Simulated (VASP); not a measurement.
# SiO2 (I-42d) in VASP: notebook, part 2 of 2

VASP 6.6.1.

**3. Relaxation of cell and atoms, PBE, target pressure 6 GPa, at which the enthalpy is minimised**

File INCAR:

```
SYSTEM = SiO2
ALGO     = Normal         ! electronic algorithm
EDIFF    = 1E-7           ! SCF threshold, eV
EDIFFG   = -0.001         ! ionic threshold
ENCUT    = 600            ! plane-wave cutoff, eV
GGA      = PE             ! functional
GGA_COMPAT= .False.      
IBRION   = 2              ! ionic algorithm
ISIF     = 3              ! what is computed and relaxed
ISMEAR   = 0              ! smearing method
LASPH    = .True.         ! aspherical terms in the spheres
LCHARG   = .False.        ! write CHGCAR
LREAL    = .False.        ! projectors in reciprocal space
LWAVE    = .False.        ! write WAVECAR
NELM     = 120            ! most SCF steps
NELMIN   = 4            
NSW      = 80             ! ionic steps
PREC     = Accurate       ! precision mode
PSTRESS  = 60.0         
SIGMA    = 0.01           ! smearing width, eV
```

File KPOINTS:

```
k-points
0
Gamma
  8 8 8
  0 0 0
```

File POSCAR:

```
SiO2
1.0
   -2.4289805501      2.4289805501      3.6629364921
    2.4289805501     -2.4289805501      3.6629364921
    2.4289805501      2.4289805501     -3.6629364921
Si O
2 4
Direct
    0.0000000000      0.0000000000      0.0000000000
    0.7500000000      0.2500000000      0.5000000000
    0.9929021943      0.6250000000      0.8679021943
    0.3750000000      0.2429021943      0.3679021943
    0.7570978057      0.1250000000      0.1320978057
    0.8750000000      0.0070978057      0.6320978057
```

Potentials or basis: VASP PAW PBE potentials, release 64 (Si, O).

On the command line:

```bash
$ cat potpaw_PBE.64/Si/POTCAR potpaw_PBE.64/O/POTCAR > POTCAR
$ mpirun -np 1 vasp_std > vasp.out
```

OUTCAR:

```text
SYSTEM = SiO2
   EDIFF = 1E-7
   EDIFFG = -0.001
   ENCUT = 600
   GGA = PE
   IBRION = 2
   ISIF = 3
   ISMEAR = 0
   LASPH = .True.
   LREAL = .False.
   NELM = 120
   NELMIN = 4
   NSW = 80
   PREC = Accurate
   PSTRESS = 60.0

 ion  position               nearest neighbor table
   1  0.000  0.000  0.000-   4 1.63   3 1.63   5 1.63   6 1.63   2 3.04   2 3.04   2 3.04   2 3.04

   2  0.750  0.250  0.500-   3 1.63   4 1.63   5 1.63   6 1.63   1 3.04   1 3.04   1 3.04   1 3.04

   3  0.993  0.625  0.868-   2 1.63   1 1.63
   4  0.375  0.243  0.368-   1 1.63   2 1.63
   5  0.757  0.125  0.132-   1 1.63   2 1.63
   6  0.875  0.007  0.632-   1 1.63   2 1.63

  LATTYP: Found a body centered tetragonal cell.
 ALAT       =     4.8579611002
 C/A-ratio  =     1.5080139246

  Lattice vectors:

 A1 = (  -2.4289805501,   2.4289805501,   3.6629364921)
 A2 = (   2.4289805501,  -2.4289805501,   3.6629364921)
 A3 = (   2.4289805501,   2.4289805501,  -3.6629364921)

Analysis of symmetry for initial positions (statically):
=====================================================================
 Subroutine PRICEL returns:
 Original cell was already a primitive cell.

[... 171 lines left out ...]

 number of electron      32.0000001 magnetization

 Free energy of the ion-electron system (eV)
  ---------------------------------------------------
  ext. energy  EPLUGINS =         0.00000000
  ---------------------------------------------------
  free energy    TOTEN  =       -47.45333324 eV

  energy without entropy =      -47.45333324  energy(sigma->0) =      -47.45333324

------------------------ aborting loop because EDIFF is reached ----------------------------------------

  FORCE on cell =-STRESS in cart. coord.  units (eV):
  Direction    XX          YY          ZZ          XY          YZ          ZX
  --------------------------------------------------------------------------------------
  -------------------------------------------------------------------------------------
  Total        1.0135638      1.0135638      1.0526671      0.0000000     -0.0000000      0.0000000
  in kB       18.7855626     18.7855626     19.5103112      0.0000000     -0.0000000      0.0000000
  external PRESSURE =     -40.9728546 kB  Pullay stress =      60.0000000 kB
[... 1230 lines left out ...]
     19      10.6005      0.00000
     20      10.6836      0.00000

 [... further k-points ...]

[... ionic steps 4 to 29 ...]

--------------------------------------- Ionic step       30  -------------------------------------------

 number of electron      31.9999996 magnetization

------------------------ aborting loop because EDIFF is reached ----------------------------------------
[... 79 lines left out ...]
--------------------------------------- Ionic step       32  -------------------------------------------

 number of electron      31.9999996 magnetization

 Free energy of the ion-electron system (eV)
  ---------------------------------------------------
  ext. energy  EPLUGINS =         0.00000000
  ---------------------------------------------------
  free energy    TOTEN  =       -47.21597580 eV

  energy without entropy =      -47.21597580  energy(sigma->0) =      -47.21597580

 E-fermi :   0.6238     XC(G=0):  -9.1355

 val. band max:        0.5135244982   @ k =   0.5000   0.5000   0.5000
 cond. band min:       6.8031534604   @ k =   0.0000   0.0000   0.0000
 fundamental gap:      6.2896289622
 Fermi energy:         0.6238025263
[... 589 lines left out ...]
  energy  without entropy=      -47.2159757974  energy(sigma->0) =      -47.21597580

  enthalpy is  TOTEN    =       -44.3548280373 eV   P V=        2.8611477601

 reached required accuracy - stopping structural energy minimisation
```

CONTCAR:

```text
SiO2
   1.00000000000000
    -2.2828830192538168    2.2828830192538168    3.6649859342559399
     2.2828830192538168   -2.2828830192538168    3.6649859342559399
     2.2828830192538168    2.2828830192538168   -3.6649859342559399
  Si              O
     2     4
Direct
     0.0000000000000000    0.0000000000000000    0.0000000000000000
     0.7500000000000000    0.2500000000000000    0.5000000000000000
     0.0287727021749779    0.6250000000000000    0.9037727021749776
     0.3750000000000000    0.2787727021749778    0.4037727021749778
     0.7212272978250224    0.1250000000000000    0.0962272978250222
     0.8750000000000000    0.9712272978250224    0.5962272978250224

  0.00000000E+00  0.00000000E+00  0.00000000E+00
  0.00000000E+00  0.00000000E+00  0.00000000E+00
  0.00000000E+00  0.00000000E+00  0.00000000E+00
  0.00000000E+00  0.00000000E+00  0.00000000E+00
  0.00000000E+00  0.00000000E+00  0.00000000E+00
  0.00000000E+00  0.00000000E+00  0.00000000E+00
```

Run time: 45 min. Hardware: 1 thread of Oxide Virtual Turin-like, shared host; peak memory 0.28 GiB.

What came out:

- Free energy: -47.2160 eV
- Relaxed volume: 12.73 Å³/atom
- Relaxed cell: a = 4.884 Å, b = 4.884 Å, c = 4.884 Å, α = 124.27°, β = 124.27°, γ = 82.75°
- Space group after relaxing (to 0.1 Å): I-42d (No. 122)
- Energy change on relaxing (the run minimises the enthalpy): +39.6 meV/atom
- Ionic steps: 32
- Pressure after relaxing: 6.0 GPa
- Band gap on the k mesh: 6.29 eV (least direct gap 6.38 eV)

The path:
| step | energy change (eV) | largest force (eV/Å) | pressure (GPa) | volume (Å³) |
| --- | --- | --- | --- | --- |
| 1 | 0.0000 | 0.0038 | 1.90 | 86.44 |
| 2 | 0.1890 | 0.7131 | 11.91 | 81.92 |
| 3 | 0.0483 | 0.2920 | 5.97 | 84.46 |
| 4 | 0.0552 | 0.2729 | 5.95 | 83.89 |
| 5 | 0.0814 | 0.1972 | 5.79 | 82.22 |
| 6 | 0.1657 | 0.0287 | 5.05 | 78.93 |
| 7 | 0.1887 | 0.0868 | 4.82 | 78.29 |
| 8 | 0.2730 | 0.1731 | 8.64 | 76.06 |
| 9 | 0.2246 | 0.0355 | 6.63 | 77.22 |
| 10 | 0.2278 | 0.0084 | 6.37 | 76.95 |
| 11 | 0.2503 | 0.0741 | 5.60 | 76.10 |
| 12 | 0.2836 | 0.1224 | 7.85 | 75.28 |
| 13 | 0.2589 | 0.0148 | 6.27 | 75.85 |
| 14 | 0.2532 | 0.0146 | 6.09 | 75.99 |
| 15 | 0.2511 | 0.0143 | 6.01 | 76.04 |
| 16 | 0.2503 | 0.0035 | 6.11 | 76.06 |
| 17 | 0.2497 | 0.0040 | 6.18 | 76.07 |
| 18 | 0.2491 | 0.0035 | 6.17 | 76.09 |
| 19 | 0.2471 | 0.0018 | 6.12 | 76.14 |
| 20 | 0.2432 | 0.0017 | 6.02 | 76.25 |
| 21 | 0.2355 | 0.0090 | 5.84 | 76.45 |
| 22 | 0.2396 | 0.0051 | 5.93 | 76.34 |
| 23 | 0.2389 | 0.0018 | 5.96 | 76.36 |
| 24 | 0.2385 | 0.0004 | 5.98 | 76.37 |
| 25 | 0.2376 | 0.0044 | 6.01 | 76.39 |
| 26 | 0.2378 | 0.0033 | 6.00 | 76.39 |
| 27 | 0.2378 | 0.0030 | 6.00 | 76.39 |
| 28 | 0.2375 | 0.0016 | 5.99 | 76.40 |
| 29 | 0.2370 | 0.0012 | 5.97 | 76.41 |
| 30 | 0.2381 | 0.0051 | 6.05 | 76.38 |
| 31 | 0.2374 | 0.0012 | 6.01 | 76.40 |
| 32 | 0.2374 | 0.0008 | 6.00 | 76.40 |

Final structure:
```yaml
crystal:
  lattice:
    - [-2.28288, 2.28288, 3.66499]
    - [2.28288, -2.28288, 3.66499]
    - [2.28288, 2.28288, -3.66499]
  atoms:
    - { symbol: Si, position: [0.00000, 0.00000, 0.00000] }
    - { symbol: Si, position: [0.75000, 0.25000, 0.50000] }
    - { symbol: O, position: [0.02877, 0.62500, 0.90377] }
    - { symbol: O, position: [0.37500, 0.27877, 0.40377] }
    - { symbol: O, position: [0.72123, 0.12500, 0.09623] }
    - { symbol: O, position: [0.87500, 0.97123, 0.59623] }
```

Caveat: the cell is relaxed towards a set pressure, so the run minimises the enthalpy, not the energy.
